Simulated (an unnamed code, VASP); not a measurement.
## One calculation of ReP, two programs

```
Re P
1.0
     3.74867    0.00000    0.00000
    -1.87433    3.24644    0.00000
     0.00000    0.00000    5.08019
Re P
2 2
Cartesian
  0.0000 0.0000 0.0000
  0.0000 0.0000 2.5401
  0.0000 2.1643 1.2700
  1.8743 1.0821 3.8101
```

Alike in both runs: task single point; functional PBE; k mesh 10 × 10 × 8; occupations gaussian, width 0.05 eV; no spin polarisation.

|  | VASP | unnamed code |
| --- | --- | --- |
| version | VASP 6.6.1 | unnamed code |
| potentials or method | VASP PAW PBE potentials, release 64 (Re, P) | scalar-relativistic, plane waves, PAW |
| plane-wave cutoff (eV) | 520 | 420 |
| valence electrons in the cell | 24 | 40 |

|  | VASP | unnamed code | unnamed code less VASP |
| --- | --- | --- | --- |
| gap on the k mesh at the Fermi level (eV) | none | none | - |
| pressure (GPa) | 0.4 | 0.0 | -0.38 |
| traceless stress, the component that is largest in VASP (GPa) | -0.36 | 0.00 | +0.363 |

A gap of «none» marks a metal or a gap that the smearing closes. The functional is the same, so the differences come from potentials, cutoffs and numerics. VASP's potentials hold 24 valence electrons a cell and the unnamed code's 40, so a difference there can come from the potentials and not from the codes.

Spin-orbit coupling is off throughout.

Cost of the runs:

- unnamed code: 3.1 s of wall time on 2 threads of an Arm Neoverse V2, started by `dft run input.yaml --threads 2 --pin off --max-ram 2662MiB --backend cpu --events-out ev --progress --plain --runs-dir out`.

Each time is that of a single run on a host shared with other jobs, which can slow it. A run may also have computed things that aren't shown. The unnamed code was a development build. These times show the scale of the cost.
